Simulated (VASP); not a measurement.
# CdO5 (P-6m2) in VASP: notebook, part 2 of 2

VASP 6.6.1. Earlier steps stand in the parts before.

## 3. Single point, PBE

Input file INCAR:

```
SYSTEM = CdO5
ALGO = Normal ; EDIFF = 1E-6
ENCUT = 600 ; GGA = PE
GGA_COMPAT = .False. ; ISIF = 2
ISMEAR = 0 ; LASPH = .True.
LCHARG = .True. ; LELF = .True.
LREAL = .False. ; LVHAR = .True.
LWAVE = .False. ; NBANDS = 30
NELM = 120 ; PREC = Accurate
SIGMA = 0.2
```

Input file KPOINTS:

```
k-points
0
Gamma
  5 5 3
  0 0 0
```

Input file POSCAR:

```
CdO5
1.0
    3.7865977315      0.0000000000      0.0000000000
   -1.8932988657      3.2792898293      0.0000000000
    0.0000000000      0.0000000000      7.5513845063
Cd O
1 5
Direct
    0.0000000000      0.0000000000      0.0000000000
    0.0000000000      0.0000000000      0.5805205827
    0.0000000000      0.0000000000      0.4194794173
    0.6666666667      0.3333333333      0.5803791764
    0.6666666667      0.3333333333      0.4196208236
    0.3333333333      0.6666666667      0.0000000000
```

Potentials or basis: VASP PAW PBE potentials, release 64 (Cd, O).

The run is started by

```bash
$ cat potpaw_PBE.64/Cd/POTCAR potpaw_PBE.64/O/POTCAR > POTCAR
$ mpirun -np 1 vasp_std > vasp.out
```

OUTCAR:

```text
SYSTEM = CdO5
   EDIFF = 1E-6
   ENCUT = 600
   GGA = PE
   ISIF = 2
   ISMEAR = 0
   LASPH = .True.
   LREAL = .False.
   NELM = 120
   PREC = Accurate

 ion  position               nearest neighbor table
   1  0.000  0.000  0.000-   6 2.19   6 2.19   6 2.19
   2  0.000  0.000  0.581-   3 1.22
   3  0.000  0.000  0.419-   2 1.22
   4  0.667  0.333  0.580-   5 1.21
   5  0.667  0.333  0.420-   4 1.21
   6  0.333  0.667  0.000-   1 2.19   1 2.19   1 2.19

  LATTYP: Found a hexagonal cell.
 ALAT       =     3.7865977315
 C/A-ratio  =     1.9942399594

  Lattice vectors:

 A1 = (   3.7865977315,   0.0000000000,   0.0000000000)
 A2 = (  -1.8932988657,   3.2792898293,   0.0000000000)
 A3 = (   0.0000000000,   0.0000000000,   7.5513845063)

Analysis of symmetry for initial positions (statically):
=====================================================================
 Subroutine PRICEL returns:
 Original cell was already a primitive cell.

 Routine SETGRP: Setting up the symmetry group for a
 hexagonal supercell.

 Subroutine GETGRP returns: Found 12 space group operations
 (whereof 12 operations were pure point group operations)
 out of a pool of 24 trial point group operations.

The static configuration has the point symmetry D_3h.

Analysis of symmetry for dynamics (positions and initial velocities):
=====================================================================
 Subroutine PRICEL returns:
 Original cell was already a primitive cell.

 Routine SETGRP: Setting up the symmetry group for a
 hexagonal supercell.

 Subroutine GETGRP returns: Found 12 space group operations
 (whereof 12 operations were pure point group operations)
 out of a pool of 24 trial point group operations.

[... 109 lines left out ...]
   EFERMI_NEDOS =   21; number of points for ismear=-14 and -15
   IALGO  =     38    algorithm
   IMIX   =      4    mixing-type and parameters
     AMIX     =   0.40;   BMIX     =  1.00
     AMIX_MAG =   1.60;   BMIX_MAG =  1.00
  volume/ion in A,a.u.               =      15.63       105.46
  Fermi-wavevector in a.u.,A,eV,Ry     =   1.252582  2.367036 21.347010  1.568961
  Thomas-Fermi vector in A             =   2.386475
   LORBIT       =      0    0 simple, 1 ext, 2 COOP (PROOUT), +10 PAW based schemes
   GGA     = PE    functional components
   LHFCALC =     F    Hartree Fock is set to
   AEXX    =    0.0000 exact exchange contribution
   IVDW    =     0    specifies the selected vdW correction
   LEPSILON=     F    determine dielectric tensor
   LRPA    =     F    only Hartree local field effects (RPA)
 non-spin polarized calculation
 Gauss-broadening in eV      SIGMA  =   0.20
  energy-cutoff  :      600.00
  volume of cell :       93.77
 maximum number of plane-waves:      3143
 NGX is ok and might be reduce to    30

 number of electron      42.0000015 magnetization

 Free energy of the ion-electron system (eV)
  ---------------------------------------------------
  ext. energy  EPLUGINS =         0.00000000
  ---------------------------------------------------
  free energy    TOTEN  =       -26.63337247 eV

  energy without entropy =      -26.61042045  energy(sigma->0) =      -26.62189646

 E-fermi :  -0.3442     XC(G=0):  -8.5881

 val. band max:       -0.4270150618   @ k =   0.0000   0.0000   0.0000
 cond. band min:      -0.1711000988   @ k =   0.4000   0.2000   0.0000
 fundamental gap:      0.2559149630
 Fermi energy:        -0.3441717060

 k-point     1 :       0.0000    0.0000    0.0000
  band No.  band energies     occupation
      1     -28.5284      2.00000
      2     -26.6017      2.00000
      3     -16.4607      2.00000
      4     -16.1175      2.00000
      5     -13.4521      2.00000
      6      -9.2881      2.00000
[... 319 lines left out ...]
     29       9.4016      0.00000
     30       9.4256      0.00000

------------------------ aborting loop because EDIFF is reached ----------------------------------------

  FORCE on cell =-STRESS in cart. coord.  units (eV):
  Direction    XX          YY          ZZ          XY          YZ          ZX
  --------------------------------------------------------------------------------------
  -------------------------------------------------------------------------------------
  Total        0.0716804      0.0716804      3.0918342      0.0000000      0.0000000      0.0000000
  in kB        1.2247726      1.2247726     52.8288588      0.0000000      0.0000000      0.0000000
  external PRESSURE =      18.4261346 kB  Pullay stress =       0.0000000 kB

 VOLUME and BASIS-vectors are now :
 -----------------------------------------------------------------------------
  energy-cutoff  :      600.00
  volume of cell :       93.77
      direct lattice vectors                 reciprocal lattice vectors
     3.786597732  0.000000000  0.000000000     0.264089315  0.152472037  0.000000000
    -1.893298866  3.279289829  0.000000000     0.000000000  0.304944074  0.000000000
     0.000000000  0.000000000  7.551384506     0.000000000  0.000000000  0.132426047

 POSITION                                       TOTAL-FORCE (eV/Angst)
 -----------------------------------------------------------------------------------
      0.00000      0.00000      0.00000         0.000000      0.000000      0.000000
      0.00000      0.00000      4.38373        -0.000000      0.000000      1.131553
      0.00000      0.00000      3.16765        -0.000000      0.000000     -1.131553
      1.89330      1.09310      4.38267        -0.000000     -0.000000      1.154553
      1.89330      1.09310      3.16872         0.000000     -0.000000     -1.154553
     -0.00000      2.18619      0.00000         0.000000      0.000000      0.000000
 -----------------------------------------------------------------------------------
    total drift:                               -0.000001      0.000000      0.000000

  FREE ENERGIE OF THE ION-ELECTRON SYSTEM (eV)
  ---------------------------------------------------
  free  energy   TOTEN  =       -26.6333724685 eV

  energy  without entropy=      -26.6104204451  energy(sigma->0) =      -26.62189646
```

OSZICAR:

```text
N       E                     dE             d eps       ncg     rms          rms(c)
DAV:   1     0.341056459783E+03    0.34106E+03   -0.24368E+04   600   0.148E+03
DAV:   2    -0.523315780355E+01   -0.34629E+03   -0.33211E+03   734   0.350E+02
DAV:   3    -0.296020881124E+02   -0.24369E+02   -0.24134E+02   714   0.992E+01
DAV:   4    -0.298728049910E+02   -0.27072E+00   -0.27050E+00   632   0.107E+01
DAV:   5    -0.298763858058E+02   -0.35808E-02   -0.35619E-02   710   0.108E+00    0.129E+01
DAV:   6    -0.271092002685E+02    0.27672E+01   -0.11999E+01   846   0.269E+01    0.969E+00
DAV:   7    -0.269508095705E+02    0.15839E+00   -0.98870E+00   666   0.986E+00    0.563E+00
DAV:   8    -0.267189741654E+02    0.23184E+00   -0.53293E-01   726   0.450E+00    0.283E+00
DAV:   9    -0.268349962608E+02   -0.11602E+00   -0.25497E+00   784   0.533E+00    0.461E+00
DAV:  10    -0.266361078490E+02    0.19889E+00   -0.15339E+00   684   0.352E+00    0.536E-01
DAV:  11    -0.266345916801E+02    0.15162E-02   -0.30221E-02   696   0.116E+00    0.237E-01
DAV:  12    -0.266334372992E+02    0.11544E-02   -0.59724E-03   684   0.533E-01    0.104E-01
DAV:  13    -0.266333720293E+02    0.65270E-04   -0.59142E-04   672   0.164E-01    0.681E-02
DAV:  14    -0.266333640579E+02    0.79714E-05   -0.85934E-05   654   0.698E-02    0.284E-02
DAV:  15    -0.266333720738E+02   -0.80159E-05   -0.41694E-05   630   0.371E-02    0.899E-03
DAV:  16    -0.266333724685E+02   -0.39474E-06   -0.70288E-06   652   0.170E-02
   1 F= -.26633372E+02 E0= -.26621896E+02  d E =-.229520E-01
```

Wall time 37 s (1 thread of Intel Xeon 8481C, shared host); peak memory 0.23 GiB.

What came out:

```
Free energy            : -26.6334 eV
Pressure               : 1.8 GPa
Largest force          : 1.155 eV/Å
Band gap on the k mesh : 0.26 eV (least direct gap 0.46 eV)
```

Forces in eV/Å, atoms in the order of the input:
```
Cd   0.000  0.000  0.000
O    0.000  0.000  1.132
O    0.000  0.000 -1.132
O    0.000  0.000  1.155
O    0.000  0.000 -1.155
O    0.000  0.000  0.000
```

Levels at points of the mesh, in eV from the valence-band top:
```csv
k point,band 19,band 20,band 21,band 22,band 23,band 24
"(0.00, 0.00, 0.00)",-1.17,0.00,0.00,0.95,0.95,1.17
```

Caveat: the standard files for N, O and F lose accuracy on very short bonds; the stress differs along the axes, from 0 to 5 GPa; forces of over 1 eV/Å act on the atoms, so gaps and moduli don't describe the material at rest.

## 4. Single point, PBE

This run uses another cell than the first one, of 13.37 Å³/atom.

Edit INCAR of step 3 so:

```diff
@@ -5,4 +5,3 @@
 ISMEAR = 0 ; LASPH = .True.
-LCHARG = .True. ; LELF = .True.
-LREAL = .False. ; LVHAR = .True.
+LCHARG = .False. ; LREAL = .False.
 LWAVE = .False. ; NBANDS = 30
```

Input file KPOINTS:

```
k-points
0
Gamma
  5 5 2
  0 0 0
```

Input file POSCAR:

```
CdO5
1.0
    3.7491235420      0.0000000000      0.0000000000
   -1.8745617710      3.2468362293      0.0000000000
    0.0000000000      0.0000000000      6.5893855305
Cd O
1 5
Direct
    0.0000000000      0.0000000000      0.5000000000
    0.3333333333      0.6666666667      0.0889115775
    0.3333333333      0.6666666667      0.9110884225
    0.6666666667      0.3333333333      0.2127933181
    0.6666666667      0.3333333333      0.7872066819
    0.6666666667      0.3333333333      0.5000000000
```

The run is started by

```bash
$ cat potpaw_PBE.64/Cd/POTCAR potpaw_PBE.64/O/POTCAR > POTCAR
$ mpirun -np 1 vasp_std > vasp.out
```

Run time: 38 s. Hardware: 1 thread of Intel Xeon 8481C, shared host; peak memory 0.22 GiB.

It converged, with:

```yaml
Free_energy: -22.4865 eV
Pressure: 1.8 GPa
Largest_force: 1.858 eV/Å
Band_gap_on_the_k_mesh: 0.26 eV (least direct gap 0.34 eV)
```

Forces on the atoms (eV/Å):
```
Cd   0.000  0.000  0.000
O    0.000  0.000  1.858
O    0.000  0.000 -1.858
O    0.000  0.000 -0.026
O    0.000  0.000  0.026
O    0.000  0.000  0.000
```

Stress tensor (GPa, compression positive):
```
0.70 0.00 0.00
0.00 0.70 0.00
0.00 0.00 3.88
```

Levels at points of the mesh, in eV from the valence-band top:
| k point | band 17 | band 18 | band 19 | band 20 | band 21 | band 22 | band 23 | band 24 | band 25 | band 26 |
| --- | --- | --- | --- | --- | --- | --- | --- | --- | --- | --- |
| (0.00, 0.00, 0.00) | -1.36 | -1.36 | -1.18 | -0.12 | -0.12 | 0.81 | 0.81 | 0.89 | 2.76 | 5.97 |
| (0.00, 0.00, 0.50) | -0.93 | -0.93 | -0.60 | -0.60 | -0.30 | 0.95 | 0.95 | 1.00 | 1.89 | 6.12 |

Caveat: the k points lie up to 0.48 Å⁻¹ apart; the standard files for N, O and F lose accuracy on very short bonds; forces of over 1 eV/Å act on the atoms, so gaps and moduli don't describe the material at rest. A k mesh can miss the band edges.

## 5. Overview

```csv
cell,k mesh,smearing,gap on the mesh (eV),pressure (GPa),largest force (eV/Å)
"a = 3.787, b = 3.787, c = 7.551 Å, angles 90.0, 90.0, 120.0°, 6 atoms, atomic positions A",6 × 6 × 2,gaussian 0.1 eV,none,1.8,1.18
"a = 3.787, b = 3.787, c = 7.551 Å, angles 90.0, 90.0, 120.0°, 6 atoms, atomic positions A",5 × 5 × 3,gaussian 0.2 eV,0.26,1.8,1.15
"a = 3.749, b = 3.749, c = 6.589 Å, angles 90.0, 90.0, 120.0°, 6 atoms, atomic positions B",5 × 5 × 2,gaussian 0.2 eV,0.26,1.8,1.86
```

Alike in all rows: task single point; level PBE; potentials or basis VASP PAW PBE potentials, release 64 (Cd, O); no spin polarisation; cutoff (eV) 600.

Caveats: some runs use coarse meshes; the standard files for N, O and F lose accuracy on very short bonds; forces of over 1 eV/Å act on the atoms, so gaps and moduli don't describe the material at rest; semilocal functionals underestimate gaps, and a narrow one can read as zero (at least some runs); the stress differs along the axes, from 0 to 5 GPa (at least some runs).

Total energies depend on the potentials used, so only differences within one code and one set of settings carry meaning.

The gap in the log of VASP goes by the Fermi energy; the results here count the filled bands.